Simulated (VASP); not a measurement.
# ZnCd3Te4 (P4/mmm) in VASP: a series of runs, part 2 of 2

VASP 6.6.1. The steps go on from the part before.

## 3. Single point, PBE

This run uses another cell than the first one, of 27.67 Å³/atom, 0.984 times its volume.

File INCAR:

```
ALGO = Normal
EDIFF = 1E-6
ENCUT = 500
GGA = PE
GGA_COMPAT = F
ISIF = 2
ISMEAR = 0
LASPH = T
LCHARG = F
LREAL = F
LWAVE = F
NBANDS = 46
NELM = 120
PREC = Accurate
SIGMA = 0.1
```

File KPOINTS:

```
k-points
0
Gamma
  10 10 4
```

File POSCAR:

```
ZnCd3Te4
1.0
    4.2827710938      0.0000000000      0.0000000000
    0.0000000000      4.2827710938      0.0000000000
    0.0000000000      0.0000000000     12.0665043293
Zn Cd Te
1 3 4
Direct
    0.5000000000      0.5000000000      0.5000000000
    0.0000000000      0.0000000000      0.7477538590
    0.0000000000      0.0000000000      0.2522461410
    0.5000000000      0.5000000000      0.0000000000
    0.0000000000      0.0000000000      0.5000000000
    0.5000000000      0.5000000000      0.2621786816
    0.0000000000      0.0000000000      0.0000000000
    0.5000000000      0.5000000000      0.7378213184
```

Potentials or basis: VASP PAW PBE potentials, release 64 (Zn, Cd, Te).

Started as:

```console
$ cat potpaw_PBE.64/Zn/POTCAR potpaw_PBE.64/Cd/POTCAR potpaw_PBE.64/Te/POTCAR > POTCAR
$ mpirun -np 1 vasp_std > vasp.out
```

OUTCAR:

```text
EDIFF = 1E-6
   ENCUT = 500
   GGA = PE
   ISIF = 2
   ISMEAR = 0
   LASPH = T
   LREAL = F
   NELM = 120
   PREC = Accurate

 ion  position               nearest neighbor table
   1  0.500  0.500  0.500-   6 2.87   8 2.87   5 3.03   5 3.03   5 3.03   5 3.03
   2  0.000  0.000  0.748-   5 2.99   8 3.03   8 3.03   8 3.03   8 3.03   7 3.04
   3  0.000  0.000  0.252-   5 2.99   6 3.03   6 3.03   6 3.03   6 3.03   7 3.04
   4  0.500  0.500  0.000-   7 3.03   7 3.03   7 3.03   7 3.03   8 3.16   6 3.16
   5  0.000  0.000  0.500-   2 2.99   3 2.99   1 3.03   1 3.03   1 3.03   1 3.03
   6  0.500  0.500  0.262-   1 2.87   3 3.03   3 3.03   3 3.03   3 3.03   4 3.16
   7  0.000  0.000  0.000-   4 3.03   4 3.03   4 3.03   4 3.03   2 3.04   3 3.04
   8  0.500  0.500  0.738-   1 2.87   2 3.03   2 3.03   2 3.03   2 3.03   4 3.16

  LATTYP: Found a simple tetragonal cell.
 ALAT       =     4.2827710938
 C/A-ratio  =     2.8174525477

  Lattice vectors:

 A1 = (   4.2827710938,   0.0000000000,   0.0000000000)
 A2 = (   0.0000000000,   4.2827710938,   0.0000000000)
 A3 = (   0.0000000000,   0.0000000000,  12.0665043293)

Analysis of symmetry for initial positions (statically):
=====================================================================
 Subroutine PRICEL returns:
 Original cell was already a primitive cell.

 Routine SETGRP: Setting up the symmetry group for a
 simple tetragonal supercell.

 Subroutine GETGRP returns: Found 16 space group operations
 (whereof 16 operations were pure point group operations)
 out of a pool of 16 trial point group operations.

The static configuration has the point symmetry D_4h.

Analysis of symmetry for dynamics (positions and initial velocities):
=====================================================================
 Subroutine PRICEL returns:
 Original cell was already a primitive cell.

 Routine SETGRP: Setting up the symmetry group for a
 simple tetragonal supercell.

 Subroutine GETGRP returns: Found 16 space group operations
 (whereof 16 operations were pure point group operations)
[... 140 lines left out ...]
   LHFCALC =     F    Hartree Fock is set to
   AEXX    =    0.0000 exact exchange contribution
   IVDW    =     0    specifies the selected vdW correction
   LEPSILON=     F    determine dielectric tensor
   LRPA    =     F    only Hartree local field effects (RPA)
 non-spin polarized calculation
 Gauss-broadening in eV      SIGMA  =   0.10
  energy-cutoff  :      500.00
  volume of cell :      221.33
 maximum number of plane-waves:      5660
 NGX is ok and might be reduce to    32
   NGX = 15   NGY = 15   NGZ = 45

 number of electron      72.0000037 magnetization

 Free energy of the ion-electron system (eV)
  ---------------------------------------------------
  ext. energy  EPLUGINS =         0.00000000
  ---------------------------------------------------
  free energy    TOTEN  =       -17.83535850 eV

  energy without entropy =      -17.81366174  energy(sigma->0) =      -17.82451012

 E-fermi :   4.0205     XC(G=0):  -9.7296

 val. band max:        4.0183027094   @ k =   0.3000   0.0000   0.5000
 cond. band min:       4.0346764158   @ k =   0.2000   0.1000   0.2500
 fundamental gap:      0.0163737064
 Fermi energy:         4.0204794545

 k-point     1 :       0.0000    0.0000    0.0000
  band No.  band energies     occupation
      1      -7.6666      2.00000
      2      -7.1494      2.00000
      3      -7.1403      2.00000
      4      -6.5790      2.00000
      5      -4.3876      2.00000
      6      -4.3644      2.00000
[... 1165 lines left out ...]
     45       9.5015      0.00000
     46       9.7756      0.00000

 [... further k-points ...]

------------------------ aborting loop because EDIFF is reached ----------------------------------------

  FORCE on cell =-STRESS in cart. coord.  units (eV):
  Direction    XX          YY          ZZ          XY          YZ          ZX
  --------------------------------------------------------------------------------------
  -------------------------------------------------------------------------------------
  Total        0.2234251      0.2234251      0.1252932      0.0000000      0.0000000     -0.0000000
  in kB        1.6173771      1.6173771      0.9069990      0.0000000      0.0000000     -0.0000000
  external PRESSURE =       1.3805844 kB  Pullay stress =       0.0000000 kB

 VOLUME and BASIS-vectors are now :
 -----------------------------------------------------------------------------
  energy-cutoff  :      500.00
  volume of cell :      221.33
      direct lattice vectors                 reciprocal lattice vectors
     4.282771094  0.000000000  0.000000000     0.233493684  0.000000000  0.000000000
     0.000000000  4.282771094  0.000000000     0.000000000  0.233493684  0.000000000
     0.000000000  0.000000000 12.066504329     0.000000000  0.000000000  0.082874043

 POSITION                                       TOTAL-FORCE (eV/Angst)
 -----------------------------------------------------------------------------------
      2.14139      2.14139      6.03325        -0.000000     -0.000000      0.000000
      0.00000      0.00000      9.02278        -0.000000     -0.000000      0.002326
      0.00000      0.00000      3.04373        -0.000000     -0.000000     -0.002326
      2.14139      2.14139      0.00000        -0.000000     -0.000000      0.000000
      0.00000      0.00000      6.03325        -0.000000     -0.000000      0.000000
      2.14139      2.14139      3.16358         0.000000      0.000000      0.002743
      0.00000      0.00000      0.00000        -0.000000     -0.000000      0.000000
      2.14139      2.14139      8.90292        -0.000000      0.000000     -0.002743
 -----------------------------------------------------------------------------------
    total drift:                                0.000000     -0.000000     -0.000000

  FREE ENERGIE OF THE ION-ELECTRON SYSTEM (eV)
  ---------------------------------------------------
  free  energy   TOTEN  =       -17.8353585039 eV

  energy  without entropy=      -17.8136617392  energy(sigma->0) =      -17.82451012
```

It took 12 min on 1 thread of AMD EPYC 7R13, shared host; peak memory 0.63 GiB.

Results:

```
Free energy            : -17.8354 eV
Pressure               : 0.1 GPa
Band gap on the k mesh : zero (band 36 reaches 4.13 eV, above the bottom of band 37 at 2.52 eV)
```

Forces on the atoms (eV/Å):
```
Zn   0.000  0.000  0.000
Cd   0.000  0.000  0.002
Cd   0.000  0.000 -0.002
Cd   0.000  0.000  0.000
Te   0.000  0.000  0.000
Te   0.000  0.000  0.003
Te   0.000  0.000  0.000
Te   0.000  0.000 -0.003
```

Caveat: spin-orbit coupling is left out, which moves the levels of the heavy elements.
